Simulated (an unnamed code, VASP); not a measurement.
# AlMo3C: VASP beside the unnamed code

Contents of INCAR:

```
ALGO = Normal
EDIFF = 1E-6
EDIFFG = -0.04
ENCUT = 600
GGA = PE
IBRION = 2
ISIF = 3
ISMEAR = 0
LASPH = True
LCHARG = False
LREAL = False
LWAVE = False
NELM = 100
NSW = 90
PREC = Accurate
SIGMA = 0.1
```

Contents of KPOINTS:

```
k-points
0
Gamma
  6 6 2
```

Contents of POSCAR:

```
AlMo3C
1.0
    2.9635381967      0.0000000000      0.0000000000
    0.0000000000      2.9635381967      0.0000000000
    0.0000000000      0.0000000000      8.2074120244
Al Mo C
1 3 1
Direct
    0.0000000000      0.0000000000      0.0000000000
    0.0000000000      0.0000000000      0.5000000000
    0.0000000000      0.5000000000      0.7521630748
    0.5000000000      0.0000000000      0.2478369252
    0.5000000000      0.5000000000      0.0000000000
```

Input for the unnamed code:

```yaml
crystal:
  lattice:
    - [2.9635381967, 0.0, 0.0]
    - [0.0, 2.9635381967, 0.0]
    - [0.0, 0.0, 8.2074120244]
  atoms:
    - { symbol: Al, position: [0.0, 0.0, 0.0] }
    - { symbol: Mo, position: [0.0, 0.0, 0.5] }
    - { symbol: Mo, position: [0.0, 0.5, 0.7521630748] }
    - { symbol: Mo, position: [0.5, 0.0, 0.2478369252] }
    - { symbol: C, position: [0.5, 0.5, 0.0] }
basis:
  ecutwfc: 420
kpoints:
  mp_grid: { grid: [6, 6, 2] }
hamiltonian:
  xc: pbe
scf:
  occupations: { method: gaussian, width: 0.1 }
  lower_state_search: "off"
output:
  forces: true
  stress: true
  eigenvalues: true
relax:
  adjacent_minimum: "off"
  f_tol: 0.04
  max_steps: 70
  cell: { stress_tol: 0.4 }
```

Alike in both runs: task relaxation of cell and atoms; functional PBE; k mesh 6 × 6 × 2; occupations gaussian, width 0.1 eV; no spin polarisation.

```csv
,VASP,unnamed code
version,VASP 6.6.1,unnamed code
potentials or method,"VASP PAW PBE potentials, release 64 (Al, Mo_sv, C)","scalar-relativistic, plane waves, PAW"
plane-wave cutoff (eV),600,420
valence electrons in the cell,49,49
```

```csv
,VASP,unnamed code,unnamed code less VASP
"gap on the k mesh at the Fermi level, each at its own relaxed structure (eV)",none,none,-
relaxed volume (Å³/atom),14.38,14.37,-0.012
relaxed length of the cell vector where the two differ most in proportion (Å),8.333,8.321,-0.0118
```

A gap of «none» marks a metal or a gap that the smearing closes.

The k mesh is coarse, so the values compare programs but aren't converged.

Run times:

|  | VASP | unnamed code |
| --- | --- | --- |
| wall time | not given | 19 s |
| run on | 1 core | 1 thread |
| processor | Intel Xeon 8259CL | Arm Neoverse V1 |
| launch command | `mpirun -np 1 vasp_std > vasp.out` | `dft run input.yaml --threads 1 --pin off --max-ram 2560MiB --backend cpu --events-out ev --progress --plain --runs-dir out` |

Each run was timed once on a shared host, so it is rough. The unnamed code's time covers its whole relaxation, of 5 steps. The unnamed code was a development build. These times show the scale of the cost.
